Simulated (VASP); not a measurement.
Input of a VASP 6.6.1 run:

The input POSCAR:

```
NaTlS2
1.0
    3.9370200000     -0.0115670000      0.0242780000
   -1.9785270000      3.3369690000      0.0075030000
   -1.9292870000      1.1559410000      6.8356860000
Na S Tl
1 2 1
Direct
    0.5198260000      0.5212280000      0.4965090000
    0.2362070000      0.7305170000      0.7722980000
    0.7821520000      0.2705400000      0.2243900000
    0.0434440000      0.9975140000      0.0282410000
```

Contents of INCAR.step1:

```
PREC = Accurate
ENCUT = 550
ISMEAR = -1
SIGMA = 0.1
LREAL = False
LASPH = True
NELM = 120
NBANDS = 24
GGA = PE
ALGO = Normal
EDIFF = 1E-5
LWAVE = True
LCHARG = False
GGA_COMPAT = False
```

The input INCAR.step2:

```
PREC = Accurate
ENCUT = 550
EDIFF = 1E-6
ISMEAR = -1
SIGMA = 0.1
LREAL = False
LASPH = True
NELM = 120
ALGO = Normal
ISIF = 2
LWAVE = False
LCHARG = False
METAGGA = R2SCAN
LMIXTAU = True
NBANDS = 24
ISTART = 1
GGA_COMPAT = False
```

KPOINTS

```
Automatic mesh
0
Gamma
  5 6 3
  0 0.5 0.5
```

Potentials or basis: VASP PAW PBE potentials, release 64 (Na_pv, S, Tl_d).

The run is started by

```sh
$ cat potpaw_PBE.64/Na_pv/POTCAR potpaw_PBE.64/S/POTCAR potpaw_PBE.64/Tl_d/POTCAR > POTCAR
$ cp INCAR.step1 INCAR
$ mpirun -np 1 vasp_std > vasp.out
$ cp INCAR.step2 INCAR
$ mpirun -np 1 vasp_std > vasp.out
```

Problem. Estimate the pressure.

Solution. 0.7 GPa.

Problem. Predict the largest force.

Solution. 2.022 eV/Å.

Problem. Predict the band gap on the k mesh.

Solution. 0.86 eV (least direct gap 1.24 eV).

Forces in eV/Å, atoms in the order of the input:
```
Na   0.008 -0.071  0.451
S    0.069 -0.038  0.623
S   -0.118 -0.106  0.936
Tl   0.041  0.215 -2.010
```

Caveat: the PAW data sets were made with another functional, which shifts forces and pressure a little; spin-orbit coupling is left out, which moves the levels of the heavy elements; a shifted mesh leaves out Γ, where band edges can lie. A k mesh can miss the band edges.

The r2SCAN single point behind this (4 atoms in its input) took 5.8 min of wall time on one MPI rank of Intel Xeon 8481C. The host was shared with other jobs.
